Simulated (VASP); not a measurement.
# Al3Ni2 (P-1) in VASP: single point with PBEsol

Aim: the single point of Al3Ni2 with PBEsol.

Everything below comes from runs of VASP 6.6.1. Logs are shortened: lines on timing, memory, paths and dates and some standing lists are left out, and cuts for length are marked.

### 1 The cell of the first run

The typed cell holds 5 atoms: a = 4.003 Å, b = 4.003 Å, c = 4.863 Å, α = 91.15°, β = 87.71°, γ = 120.00°.

### 2 Single point, PBEsol (shear of c along a, cell held: +4.0 %, then relaxed in part)

The input, INCAR:

```
  ALGO = Fast
  EDIFF = 1E-6
  ENCUT = 520
  GGA = PS
  ISIF = 2
  ISMEAR = 0
  LASPH = T
  LCHARG = T
  LELF = T
  LREAL = F
  LVHAR = T
  LWAVE = F
  NBANDS = 22
  NELM = 80
  PREC = Accurate
  SIGMA = 0.1
```

The input, KPOINTS:

```
k-points
0
Gamma
  12 12 8
```

The input, POSCAR:

```
Al3Ni2
1.0
    4.0031396444      0.0000000000      0.0000000000
   -2.0015698222      3.4668206269      0.0000000000
    0.1943785845      0.0000000000      4.8594646131
Al Ni
3 2
Direct
    0.0000000000      0.0000000000      0.0000000000
    0.3348567186      0.6671712946      0.6477996521
    0.6651432814      0.3328287054      0.3522003479
    0.3313030617      0.6667735978      0.1455458165
    0.6686969383      0.3332264022      0.8544541835
```

Potentials or basis: VASP PAW PBE potentials, release 64 (Al, Ni).

Command:

```console
$ cat potpaw_PBE.64/Al/POTCAR potpaw_PBE.64/Ni/POTCAR > POTCAR
$ mpirun -np 1 vasp_std > vasp.out
```

OUTCAR:

```text
EDIFF = 1E-6
   ENCUT = 520
   GGA = PS
   ISIF = 2
   ISMEAR = 0
   LASPH = T
   LREAL = F
   NELM = 80
   PREC = Accurate

 ion  position               nearest neighbor table
   1  0.000  0.000  0.000-   5 2.40   4 2.40   5 2.42   4 2.42   4 2.43   5 2.43   2 2.83   3 2.83
                             2 2.88   3 2.88   2 2.92   3 2.92
   2  0.335  0.667  0.648-   4 2.42   4 2.44   5 2.49   5 2.52   5 2.56   3 2.67   3 2.72   3 2.77
                             1 2.83   1 2.88   1 2.92
   3  0.665  0.333  0.352-   5 2.42   5 2.44   4 2.49   4 2.52   4 2.56   2 2.67   2 2.72   2 2.77
                             1 2.83   1 2.88   1 2.92
   4  0.331  0.667  0.146-   1 2.40   1 2.42   2 2.42   1 2.43   2 2.44   3 2.49   3 2.52   3 2.56
                             5 2.68   5 2.71   5 2.74
   5  0.669  0.333  0.854-   1 2.40   1 2.42   3 2.42   1 2.43   3 2.44   2 2.49   2 2.52   2 2.56
                             4 2.68   4 2.71   4 2.74

  LATTYP: Found a base centered monoclinic cell.
 ALAT       =     4.0031396444
 B/A-ratio  =     1.7320508075
 C/A-ratio  =     1.2148840817
 COS(beta)  =    -0.0399680383

  Lattice vectors:

 A1 = (  -2.0015698222,   3.4668206269,   0.0000000000)
 A2 = (  -2.0015698222,  -3.4668206269,   0.0000000000)
 A3 = (   0.1943785845,   0.0000000000,   4.8594646131)

Analysis of symmetry for initial positions (statically):
=====================================================================
 Subroutine PRICEL returns:
 Original cell was already a primitive cell.

 Routine SETGRP: Setting up the symmetry group for a
 base centered monoclinic supercell.

 Subroutine GETGRP returns: Found  2 space group operations
 (whereof  2 operations were pure point group operations)
 out of a pool of  4 trial point group operations.

The static configuration has the point symmetry S_2 .

Analysis of symmetry for dynamics (positions and initial velocities):
=====================================================================
 Subroutine PRICEL returns:
 Original cell was already a primitive cell.

 Routine SETGRP: Setting up the symmetry group for a
 base centered monoclinic supercell.

 Subroutine GETGRP returns: Found  2 space group operations
 (whereof  2 operations were pure point group operations)
 out of a pool of  4 trial point group operations.

The dynamic configuration has the point symmetry S_2 .

 Subroutine INISYM returns: Found  2 space group operations
 (whereof  2 operations are pure point group operations),
 and found     1 'primitive' translations

----------------------------------------------------------------------------------------

                                     Primitive cell

  volume of cell :      67.4405

  direct lattice vectors                    reciprocal lattice vectors
     4.003139644  0.000000000  0.000000000     0.249803926  0.144224364 -0.009992157
    -2.001569822  3.466820627  0.000000000     0.000000000  0.288448728  0.000000000
     0.194378585  0.000000000  4.859464613     0.000000000  0.000000000  0.205783986

  length of vectors
     4.003139644  4.003139644  4.863350631     0.288621745  0.288448728  0.205783986

  position of ions in fractional coordinates (direct lattice)
     0.000000000  0.000000000  0.000000000
     0.334856719  0.667171295  0.647799652
     0.665143281  0.332828705  0.352200348
     0.331303062  0.666773598  0.145545816
     0.668696938  0.333226402  0.854454184

  ion indices of the primitive-cell ions
   primitive index   ion index
                 1           1
                 2           2
                 3           3
                 4           4
                 5           5

----------------------------------------------------------------------------------------

 KPOINTS: k-points

Automatic generation of k-mesh.
 Grid dimensions read from file:
 generate k-points for:   12   12    8

 Generating k-lattice:

  Cartesian coordinates                     Fractional coordinates (reciprocal lattice)
     0.020816994  0.012018697 -0.000832680     0.083333333 -0.000000000  0.000000000
     0.000000000  0.024037394  0.000000000     0.000000000  0.083333333  0.000000000
     0.000000000  0.000000000  0.025722998     0.000000000  0.000000000  0.125000000

  Length of vectors
     0.024051812  0.024037394  0.025722998

  Shift w.r.t. Gamma in fractional coordinates (k-lattice)
     0.000000000  0.000000000  0.000000000

 Subroutine IBZKPT returns following result:
 ===========================================

 Found    580 irreducible k-points:

 Following reciprocal coordinates:
            Coordinates               Weight
  0.000000  0.000000  0.000000      1.000000
  0.083333 -0.000000  0.000000      2.000000
 -0.083333  0.083333 -0.000000      2.000000
  0.166667 -0.000000 -0.000000      2.000000
 -0.166667  0.166667  0.000000      2.000000
  0.250000 -0.000000 -0.000000      2.000000
[... 16 lines left out ...]
  0.416667  0.083333 -0.000000      2.000000
 -0.416667  0.500000  0.000000      2.000000
 [... further k-points ...]
   k-points           NKPTS =    580   k-points in BZ     NKDIM =    580   number of bands    NBANDS=     22
   number of dos      NEDOS =    301   number of ions     NIONS =      5
   total plane-waves  NPLWV =  32400
   dimension x,y,z NGX =    30 NGY =   30 NGZ =   36
   dimension x,y,z NGXF=    60 NGYF=   60 NGZF=   72
   ions per type =               3   2
   NGX,Y,Z   is equivalent  to a cutoff of  12.46, 12.46, 12.31 a.u.
   NGXF,Y,Z  is equivalent  to a cutoff of  24.92, 24.92, 24.61 a.u.
 SYSTEM =  unknown system
   PREC   = accura    normal or accurate (medium, high low for compatibility)
   ISTART =      0    job   : 0-new  1-cont  2-samecut
   ICHARG =      2    charge: 1-file 2-atom 10-const
   ISPIN  =      1    spin polarized calculation?
   LNONCOLLINEAR =      F non collinear calculations
   LSORBIT =      F    spin-orbit coupling
   LASPH  =      T    aspherical Exc in radial PAW
   ENCUT  =  520.0 eV  38.22 Ry    6.18 a.u.   7.44  7.44  9.04*2*pi/ulx,y,z
   NELM   =     80;   NELMIN=  2; NELMDL= -5     # of ELM steps
   EDIFF  = 0.1E-05   stopping-criterion for ELM
   LREAL  =      F    real-space projection
   EDIFFG = 0.1E-04   stopping-criterion for IOM
   NSW    =      0    number of steps for IOM
   IBRION =     -1    ionic relax: 0-MD 1-quasi-New 2-CG
   NFREE  =      0    steps in history (QN), initial steepest desc. (CG)
   ISIF   =      2    stress and relaxation
   ISYM   =      2    0-nonsym 1-usesym 2-fastsym
   POTIM  = 0.5000    time-step for ionic-motion
   TEBEG  =    0.0;   TEEND  =   0.0 temperature during run
   PSTRESS=    0.0 pullay stress
   NELECT =      29.0000    total number of electrons
   NUPDOWN=      -1.0000    fix difference up-down
   EMIN   =  10.00;   EMAX   =-10.00  energy-range for DOS
   EFERMI =   0.00;   METHOD = LEGACY
   ISMEAR =     0;   SIGMA  =   0.10  broadening in eV -4-tet -1-fermi 0-gaus
   EFERMI_NEDOS =   21; number of points for ismear=-14 and -15
   IALGO  =     68    algorithm
   IMIX   =      4    mixing-type and parameters
     AMIX     =   0.40;   BMIX     =  1.00
     AMIX_MAG =   1.60;   BMIX_MAG =  1.00
  volume/ion in A,a.u.               =      13.49        91.02
  Fermi-wavevector in a.u.,A,eV,Ry     =   1.235665  2.335068 20.774291  1.526867
  Thomas-Fermi vector in A             =   2.370305
   LORBIT       =      0    0 simple, 1 ext, 2 COOP (PROOUT), +10 PAW based schemes
   GGA     = PS    functional components
   LHFCALC =     F    Hartree Fock is set to
   AEXX    =    0.0000 exact exchange contribution
   IVDW    =     0    specifies the selected vdW correction
   LEPSILON=     F    determine dielectric tensor
   LRPA    =     F    only Hartree local field effects (RPA)
 non-spin polarized calculation
 RMM-DIIS sequential band-by-band and
 Gauss-broadening in eV      SIGMA  =   0.10
  energy-cutoff  :      520.00
  volume of cell :       67.44
 maximum number of plane-waves:      1837
 NGX is ok and might be reduce to    30
   NGX = 15   NGY = 15   NGZ = 19

 number of electron      28.9999997 magnetization

 Free energy of the ion-electron system (eV)
  ---------------------------------------------------
  ext. energy  EPLUGINS =         0.00000000
  ---------------------------------------------------
  free energy    TOTEN  =       -27.63609091 eV

  energy without entropy =      -27.62899397  energy(sigma->0) =      -27.63254244

 E-fermi :   8.4934     XC(G=0): -11.3628

 val. band max:        8.4915256062   @ k =   0.0833   0.2500   0.3750
 cond. band min:       8.4939714519   @ k =   0.0833   0.1667   0.5000
 fundamental gap:      0.0024458457
 Fermi energy:         8.4933989424

 k-point     1 :       0.0000    0.0000    0.0000
  band No.  band energies     occupation
      1      -2.0659      2.00000
      2       3.2744      2.00000
      3       3.6669      2.00000
      4       4.9088      2.00000
      5       4.9282      2.00000
      6       5.4877      2.00000
[... 14 lines left out ...]
     21      15.3598      0.00000
     22      15.4340      0.00000

 k-point     2 :       0.0833   -0.0000    0.0000
  band No.  band energies     occupation
      1      -1.9786      2.00000
      2       3.3219      2.00000
      3       3.7019      2.00000
      4       4.8902      2.00000
      5       4.9445      2.00000
      6       5.4445      2.00000
[... 14 lines left out ...]
     21      14.9853      0.00000
     22      15.2957      0.00000

 k-point     3 :      -0.0833    0.0833   -0.0000
  band No.  band energies     occupation
      1      -1.9788      2.00000
      2       3.3224      2.00000
      3       3.7053      2.00000
      4       4.8673      2.00000
      5       4.9609      2.00000
      6       5.4514      2.00000
[... 14 lines left out ...]
     21      14.6734      0.00000
     22      14.9611      0.00000

 k-point     4 :       0.1667   -0.0000   -0.0000
  band No.  band energies     occupation
      1      -1.7181      2.00000
      2       3.4431      2.00000
      3       3.7781      2.00000
      4       4.7638      2.00000
      5       5.0456      2.00000
      6       5.3141      2.00000
[... 14 lines left out ...]
     21      14.4784      0.00000
     22      14.9852      0.00000

 k-point     5 :      -0.1667    0.1667    0.0000
  band No.  band energies     occupation
      1      -1.7187      2.00000
      2       3.4506      2.00000
      3       3.7891      2.00000
      4       4.7144      2.00000
      5       5.0611      2.00000
      6       5.3087      2.00000
[... 14 lines left out ...]
     21      14.4437      0.00000
     22      15.0892      0.00000

 k-point     6 :       0.2500   -0.0000   -0.0000
  band No.  band energies     occupation
      1      -1.2884      2.00000
      2       3.4626      2.00000
      3       3.8264      2.00000
      4       4.5276      2.00000
      5       5.2022      2.00000
      6       5.2160      2.00000
[... 14 lines left out ...]
     21      15.0179      0.00000
     22      15.3377      0.00000

 k-point     7 :      -0.2500    0.2500    0.0000
  band No.  band energies     occupation
      1      -1.2897      2.00000
      2       3.6032      2.00000
      3       3.6748      2.00000
      4       4.4927      2.00000
      5       5.1905      2.00000
      6       5.2216      2.00000
[... 324 lines left out ...]
      6       5.4227      2.00000
[... 14 lines left out ...]
     21      14.4526      0.00000
     22      15.4555      0.00000

 k-point    21 :       0.3333    0.0833    0.0000
  band No.  band energies     occupation
      1      -0.2851      2.00000
      2       2.4603      2.00000
      3       3.8501      2.00000
      4       4.6040      2.00000
      5       5.1992      2.00000
      6       5.5381      2.00000
[... 14 lines left out ...]
     21      15.4414      0.00000
     22      15.9532      0.00000

 k-point    22 :      -0.3333    0.4167    0.0000
  band No.  band energies     occupation
      1      -0.2878      2.00000
      2       2.4921      2.00000
      3       3.6955      2.00000
      4       4.7410      2.00000
      5       5.1358      2.00000
      6       5.5515      2.00000
[... 14 lines left out ...]
     21      15.3884      0.00000
     22      15.7150      0.00000

 k-point    23 :       0.4167    0.0833   -0.0000
  band No.  band energies     occupation
      1       0.4956      2.00000
      2       1.5203      2.00000
      3       3.8348      2.00000
      4       4.7678      2.00000
      5       5.3261      2.00000
      6       5.5417      2.00000
[... 14 lines left out ...]
     21      15.4877      0.00000
     22      15.9674      0.00000

 k-point    24 :      -0.4167    0.5000    0.0000
  band No.  band energies     occupation
      1       0.4907      2.00000
      2       1.5353      2.00000
      3       3.6793      2.00000
      4       4.9534      2.00000
      5       5.2991      2.00000
      6       5.5613      2.00000
[... 14 lines left out ...]
     21      15.4542      0.00000
     22      16.0187      0.00000

 [... further k-points ...]

------------------------ aborting loop because EDIFF is reached ----------------------------------------

  FORCE on cell =-STRESS in cart. coord.  units (eV):
  Direction    XX          YY          ZZ          XY          YZ          ZX
  --------------------------------------------------------------------------------------
  -------------------------------------------------------------------------------------
  Total        0.1297160      0.1200892      0.1245153     -0.0008025      0.0201150     -1.6215109
  in kB        3.0816516      2.8529498      2.9581006     -0.0190640      0.4778715    -38.5220974
  external PRESSURE =       2.9642340 kB  Pullay stress =       0.0000000 kB

 VOLUME and BASIS-vectors are now :
 -----------------------------------------------------------------------------
  energy-cutoff  :      520.00
  volume of cell :       67.44
      direct lattice vectors                 reciprocal lattice vectors
     4.003139644  0.000000000  0.000000000     0.249803926  0.144224364 -0.009992157
    -2.001569822  3.466820627  0.000000000     0.000000000  0.288448728  0.000000000
     0.194378585  0.000000000  4.859464613     0.000000000  0.000000000  0.205783986

 POSITION                                       TOTAL-FORCE (eV/Angst)
 -----------------------------------------------------------------------------------
      0.00000      0.00000      0.00000        -0.000000      0.000000      0.000000
      0.13101      2.31296      3.14796         0.001302     -0.000319      0.001511
      2.06494      1.15386      1.71151        -0.001302      0.000319     -0.001511
      0.01995      2.31158      0.70727         0.000753      0.000201      0.012543
      2.17600      1.15524      4.15219        -0.000753     -0.000201     -0.012543
 -----------------------------------------------------------------------------------
    total drift:                               -0.000000      0.000000     -0.000000

  FREE ENERGIE OF THE ION-ELECTRON SYSTEM (eV)
  ---------------------------------------------------
  free  energy   TOTEN  =       -27.6360909135 eV

  energy  without entropy=      -27.6289939722  energy(sigma->0) =      -27.63254244
```

Wall time 17 min (1 thread of Intel Xeon Platinum 8488C (Sapphire Rapids), shared host); peak memory 0.77 GiB.

What came out:

```
Free energy            : -27.6361 eV
Pressure               : 0.3 GPa
Largest force          : 0.013 eV/Å
Band gap on the k mesh : zero (an odd number of electrons rules out a gap without spin polarisation)
```

Forces on the atoms (eV/Å):
```
Al   0.000  0.000  0.000
Al   0.001  0.000  0.002
Al  -0.001  0.000 -0.002
Ni   0.001  0.000  0.013
Ni  -0.001  0.000 -0.013
```

Caveat: the cell differs from its parent crystal (shear of c along a, cell held: +4.0 %, then relaxed in part); the PAW data sets were made with another functional, which shifts forces and pressure a little. Spin polarisation is off, so any magnetic state and its effect on volume and gap are missing.
